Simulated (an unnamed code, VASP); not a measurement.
## Na2IF: VASP beside the unnamed code

```xyz
4
Lattice="1.9729 1.1391 6.4651 -1.9729 1.1391 6.4651 0.0000 -2.2782 6.4651" Properties=species:S:1:pos:R:3 pbc="T T T"
F     1.9729    1.1391    6.4651
I     0.0000    0.0000    9.6976
Na    0.0000    0.0000    5.2626
Na    0.0000    0.0000   14.1326
```

Alike in both runs: task single point; functional PBE; k mesh 6 × 6 × 6; no spin polarisation.

```csv
,VASP,unnamed code
version,VASP 6.6.1,unnamed code
potentials or method,"VASP PAW PBE potentials, release 64 (F, I, Na_pv)","plane waves, PAW"
plane-wave cutoff (eV),520,420
occupations,"gaussian, width 0.01 eV",fixed
valence electrons in the cell,28,42
```

VASP gave:

```
gap on the k mesh at the Fermi level (eV)                     : 1.90
pressure (GPa)                                                : 1.7
traceless stress, the component that is largest in VASP (GPa) : -0.08
rms of the force components (eV/Å)                            : 0.039
```

Problem. Estimate the unnamed code's values.

Solution. gap on the k mesh at the Fermi level (eV): 1.91; pressure (GPa): 1.7; traceless stress, the component that is largest in VASP (GPa): -0.09; rms of the force components (eV/Å): 0.038.

Atom by atom the forces differ by 0.001 eV/Å (rms over components). VASP's potentials hold 28 valence electrons a cell and the unnamed code's 42, so a difference there can come from the potentials and not from the codes.

Neither program's run includes spin-orbit coupling.

How long it took:

|  | VASP | unnamed code |
| --- | --- | --- |
| wall time | not given | 2 s |
| run on | 1 core | 2 threads |
| processor | Intel Xeon 8259CL | Arm Neoverse V2 |
| launch command | `mpirun -np 1 vasp_std > vasp.out` | `dft run input.yaml --threads 2 --pin off --max-ram 2764MiB --backend cpu --events-out ev --progress --plain --runs-dir out` |

Each time is that of a single run on a host shared with other jobs, which can slow it. A time includes anything else that the run computed. The unnamed code was a development build.
